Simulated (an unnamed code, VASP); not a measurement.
# One calculation of BeAl3, two programs

```xyz
4
Lattice="2.8473 0.0000 0.0000 -1.4236 2.4658 0.0000 0.0000 0.0000 8.4490" Properties=species:S:1:pos:R:3 pbc="T T T"
Be    0.0000    1.6439    4.2245
Al    0.0000    0.0000    6.1229
Al    0.0000    1.6439    0.0000
Al    0.0000    0.0000    2.3261
```

Alike in both runs: functional PBE; k mesh 6 × 6 × 2; occupations gaussian, width 0.1 eV; no spin polarisation.

The unnamed code relaxed the structure, and its values are those at the end. VASP's run is a single point on that final structure, the one shown.

|  | VASP | unnamed code |
| --- | --- | --- |
| version | VASP 6.6.1 | unnamed code |
| potentials or method | VASP PAW PBE potentials, release 64 (Be, Al) | scalar-relativistic, plane waves, PAW |
| plane-wave cutoff (eV) | 520 | 420 |
| valence electrons in the cell | 11 | 11 |

```tsv
	VASP	unnamed code	unnamed code less VASP
gap on the k mesh at the Fermi level (eV)	none	none	-
pressure (GPa)	0.0	0.0	+0.01
```

A gap of «none» marks a metal or a gap that the smearing closes.

The k mesh is coarse, so the values compare programs but aren't converged.

Time and hardware:

- unnamed code: 11 s of wall time on 1 thread of an Arm Neoverse N1, started by `dft run input.yaml --threads 1 --pin off --max-ram 2048MiB --backend cpu --events-out ev --progress --plain --runs-dir out`.

Each run was timed once on a host shared with other jobs, which can slow it. The unnamed code's time covers its whole relaxation, of 5 steps. The unnamed code was a development build. These times show the scale of the cost.
